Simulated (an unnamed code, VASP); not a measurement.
# One calculation of Si, two programs

The input INCAR:

```
PREC     = Accurate       # precision mode
ENCUT    = 400            # plane-wave cutoff, eV
EDIFF    = 1E-6           # SCF threshold, eV
ISMEAR   = 0              # smearing method
SIGMA    = 0.05           # smearing width, eV
LREAL    = F              # projectors in reciprocal space
LASPH    = T              # aspherical terms in the spheres
NELM     = 120            # most SCF steps
ALGO     = Normal         # electronic algorithm
ISIF     = 2              # what is computed and relaxed
LWAVE    = F              # write WAVECAR
LCHARG   = T              # write CHGCAR
LDIPOL   = T            
IDIPOL   = 3            
DIPOL    = 0.5 0.5 0.500
GGA      = PE             # functional
IVDW     = 12             # dispersion correction
LELF     = T              # ELF
LVHAR    = T            
LVACPOTAV= T            
NBANDS   = 11             # bands
GGA_COMPAT= F            
NELMDL   = -8
```

File KPOINTS:

```
Automatic mesh
0
Gamma
  33 33 1
```

POSCAR

```
Si
1.0
    3.8471915185      0.0000000029      0.0000000000
   -1.9235957618      3.3317655868      0.0000000000
    0.0000000000      0.0000000000     17.4726383964
Si
2
Direct
    0.3333333333      0.6666666667      0.5135251010
    0.6666666667      0.3333333333      0.4864748990
```

Input for the unnamed code:

```yaml
crystal:
  lattice:
    - [3.8471915185, 2.9e-09, 0.0]
    - [-1.9235957618, 3.3317655868, 0.0]
    - [0.0, 0.0, 17.4726383964]
  atoms:
    - { symbol: Si, position: [0.3333333333, 0.6666666667, 0.513525101] }
    - { symbol: Si, position: [0.6666666667, 0.3333333333, 0.486474899] }
basis:
  ecutwfc: 420
  fft_grid_basis: typed
kpoints:
  mp_grid: { grid: [33, 33, 1] }
hamiltonian:
  xc: pbe
  dispersion: d3bj
scf:
  occupations: { method: gaussian, width: 0.05 }
output:
  forces: true
  eigenvalues: true
  band_densities:
    - { e_range: [-2.0, -1.0] }
    - { e_range: [-1.0, -0.5] }
    - { e_range: [-0.5, -0.25] }
    - { e_range: [-0.25, 0.0] }
    - { e_range: [0.0, 0.25] }
    - { e_range: [0.25, 0.5] }
    - { e_range: [0.5, 1.0] }
    - { e_range: [1.0, 1.5] }
  band_residual_tolerance: 1.0e-05
  write_potential: true
  elf: true
  write_density: true
  volumetric_format: npy
efield:
  axis: 3
  dipole_correction: true
  ramp_width: 0.04
checkpoint:
  read: start.run
  write: ck
  compress: false
  write_wavefunctions: false
  write_every: 100000
```

Alike in both runs: task single point; functional PBE; dispersion D3(BJ); k mesh 33 × 33 × 1; occupations gaussian, width 0.05 eV; no spin polarisation.

|  | VASP | unnamed code |
| --- | --- | --- |
| version | VASP 6.6.1 | unnamed code |
| potentials or method | VASP PAW PBE potentials, release 64 (Si) | scalar-relativistic, plane waves, PAW |
| plane-wave cutoff (eV) | 400 | 420 |
| valence electrons in the cell | 8 | 8 |

|  | VASP | unnamed code | unnamed code less VASP |
| --- | --- | --- | --- |
| gap on the k mesh at the Fermi level (eV) | none | none | - |
| rms of the force components (eV/Å) | 0.004 | 0.000 | -0.0031 |
| work function, face that differs most (eV) | 4.59 | 4.59 | -0.003 |

Atom by atom the forces differ by 0.004 eV/Å (rms over components). A gap of «none» marks a metal or a gap that the smearing closes. The unnamed code's warnings: xc potential rough in thin density.

Run times:

|  | unnamed code | VASP |
| --- | --- | --- |
| wall time | 27 s | not given |
| run on | 1 thread | 1 core |
| processor | Intel Xeon Platinum 8488C (Sapphire Rapids) | Intel Xeon 8259CL |
| launch command | `dft run input.yaml --threads 1 --pin off --max-ram 2211MiB --backend cpu --events-out ev --progress --plain --runs-dir out` | `mpirun -np 1 vasp_std > vasp.out` |

Each run was timed once on a shared host, so it is rough. A run may also have computed things that aren't shown. The unnamed code was a development build. These times show the scale of the cost.
